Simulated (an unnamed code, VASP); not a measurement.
**LaAl2SiRu2: VASP beside the unnamed code**

INCAR

```
  ALGO = Normal
  EDIFF = 1E-6
  EDIFFG = -0.01
  ENCUT = 600
  GGA = PS
  IBRION = 2
  ISIF = 3
  ISMEAR = -1
  LASPH = T
  LCHARG = F
  LREAL = F
  LWAVE = F
  NELM = 80
  NSW = 60
  PREC = Accurate
  SIGMA = 0.0104
```

File KPOINTS:

```
k-points
0
Gamma
  4 4 3
```

The input POSCAR:

```
LaAl2SiRu2
1.0
    4.4096210000      0.0000000000      0.0000000000
    0.0000000000      4.4096210000      0.0000000000
    0.0000000000      0.0000000000      5.9290320000
La Si Al Ru
1 1 2 2
Direct
    0.0000000000      0.0000000000      0.5000000000
    0.0000000000      0.0000000000      0.0000000000
    0.5000000000      0.5000000000      0.2537000000
    0.5000000000      0.5000000000      0.7463000000
    0.0000000000      0.5000000000      0.0000000000
    0.5000000000      0.0000000000      0.0000000000
```

Input for the unnamed code:

```yaml
crystal:
  lattice:
    - [4.409621, 0.0, 0.0]
    - [0.0, 4.409621, 0.0]
    - [0.0, 0.0, 5.929032]
  atoms:
    - { symbol: La, position: [0.0, 0.0, 0.5] }
    - { symbol: Si, position: [0.0, 0.0, 0.0] }
    - { symbol: Al, position: [0.5, 0.5, 0.2537] }
    - { symbol: Al, position: [0.5, 0.5, 0.7463] }
    - { symbol: Ru, position: [0.0, 0.5, 0.0] }
    - { symbol: Ru, position: [0.5, 0.0, 0.0] }
  symmetry: { tolerance: 0.0003 }
kpoints:
  mp_grid: { grid: [4, 4, 3], shift: [0, 0, 0] }
magnetization:
  spin_polarized: false
scf:
  occupations: { method: fermi_dirac, width: 0.0104 }
  mixing: { algorithm: msr1, beta: 0.05, ndim: 8 }
  n_extra_bands: 8
hamiltonian:
  pseudopotentials: { kind: paw }
  xc: pbesol
basis:
  ecutwfc: 420
output:
  forces: true
  stress: true
  eigenvalues: true
  write_density: true
  write_potential: true
  elf: true
  volumetric_format: npy
relax:
  max_steps: 40
  cell: {}
```

Alike in both runs: task relaxation of cell and atoms; functional PBEsol; k mesh 4 × 4 × 3; occupations fermi-dirac, width 0.0104 eV; no spin polarisation.

|  | VASP | unnamed code |
| --- | --- | --- |
| version | VASP 6.6.1 | unnamed code |
| potentials or method | VASP PAW PBE potentials, release 64 (La, Si, Al, Ru_pv) | PAW plane waves |
| plane-wave cutoff (eV) | 600 | 420 |
| valence electrons in the cell | 49 | 53 |

```csv
,VASP,unnamed code,unnamed code less VASP
"gap on the k mesh at the Fermi level, each at its own relaxed structure (eV)",none,none,-
relaxed volume (Å³/atom),18.76,18.75,-0.007
relaxed length of the cell vector where the two differ most in proportion (Å),4.397,4.395,-0.0016
```

VASP's potentials were made for PBE, not for PBEsol. A gap of «none» marks a metal or a gap that the smearing closes. VASP's potentials hold 49 valence electrons a cell and the unnamed code's 53, so a difference there can come from the potentials and not from the codes.

Neither program's run includes spin-orbit coupling.

How long it took:

- unnamed code: 16 s of wall time on 1 thread of an Intel Xeon Platinum 8488C (Sapphire Rapids), started by `dft run input.yaml --threads 1 --pin off --max-ram 2560MiB --backend cpu --events-out ev --progress --plain --runs-dir out`.

Each time is that of a single run on a host shared with other jobs, which can slow it. The unnamed code's time covers its whole relaxation, of 5 steps. The unnamed code was a development build. These times show the scale of the cost.
